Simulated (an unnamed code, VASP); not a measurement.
One calculation of CeO2, two programs

Contents of POSCAR:

```
CeO2
1.0
    0.0000000000      2.6859551894      2.6859551894
    2.6859551894      0.0000000000      2.6859551894
    2.6859551894      2.6859551894      0.0000000000
Ce O
1 2
Direct
    0.0000000000      0.0000000000      0.0000000000
    0.2500000000      0.2500000000      0.2500000000
    0.7500000000      0.7500000000      0.7500000000
```

INCAR.step1

```
PREC     = Accurate       # precision mode
ENCUT    = 520            # plane-wave cutoff, eV
ISMEAR   = -1             # smearing method
SIGMA    = 0.1            # smearing width, eV
LREAL    = False          # projectors in reciprocal space
LASPH    = True           # aspherical terms in the spheres
NELM     = 100            # most SCF steps
NBANDS   = 19             # bands
GGA      = PE             # functional
ALGO     = Normal         # electronic algorithm
EDIFF    = 1E-4           # SCF threshold, eV
LWAVE    = True           # write WAVECAR
LCHARG   = False          # write CHGCAR
```

The input INCAR.step2:

```
PREC     = Accurate       # precision mode
ENCUT    = 520            # plane-wave cutoff, eV
EDIFF    = 1E-7           # SCF threshold, eV
ISMEAR   = -1             # smearing method
SIGMA    = 0.1            # smearing width, eV
LREAL    = False          # projectors in reciprocal space
LASPH    = True           # aspherical terms in the spheres
NELM     = 100            # most SCF steps
ALGO     = Normal         # electronic algorithm
ISIF     = 2              # what is computed and relaxed
LWAVE    = False          # write WAVECAR
LCHARG   = True           # write CHGCAR
METAGGA  = R2SCAN         # meta-GGA
LMIXTAU  = True         
LELF     = True           # ELF
LVHAR    = True         
NBANDS   = 19             # bands
ISTART   = 1
```

File KPOINTS:

```
Automatic mesh
0
Gamma
  11 11 11
```

Input for the unnamed code:

```yaml
crystal:
  lattice:
    - [0.0, 2.685955189351, 2.685955189351]
    - [2.685955189351, 0.0, 2.685955189351]
    - [2.685955189351, 2.685955189351, 0.0]
  atoms:
    - { symbol: Ce, position: [0, 0, 0] }
    - { symbol: O, position: [0.25, 0.25, 0.25] }
    - { symbol: O, position: [0.75, 0.75, 0.75] }
kpoints:
  mp_grid: { grid: [11, 11, 11] }
hamiltonian:
  xc: r2scan
  pseudopotentials: { kind: paw }
scf:
  occupations: { method: fermi_dirac, width: 0.1 }
output:
  forces: true
  stress: true
```

Alike in both runs: task single point; functional r2SCAN; k mesh 11 × 11 × 11; occupations fermi-dirac, width 0.1 eV; no spin polarisation.

|  | VASP | unnamed code |
| --- | --- | --- |
| version | VASP 6.6.1 | unnamed-code development build |
| potentials or method | VASP PAW PBE potentials, release 64 (Ce, O), cutoff 520 eV | plane waves, PAW datasets (generated soft set 1) |
| valence electrons in the cell | 24 | 24 |

|  | VASP | unnamed code | unnamed code less VASP |
| --- | --- | --- | --- |
| gap on the k mesh at the Fermi level (eV) | 2.29 | 2.29 | +0.004 |

VASP's potentials were made for PBE, not for r2SCAN. The functional is the same, so the differences come from potentials, cutoffs and numerics.

Spin-orbit coupling is off throughout.

The command was `mpirun -np 1 vasp_std > vasp.out`.
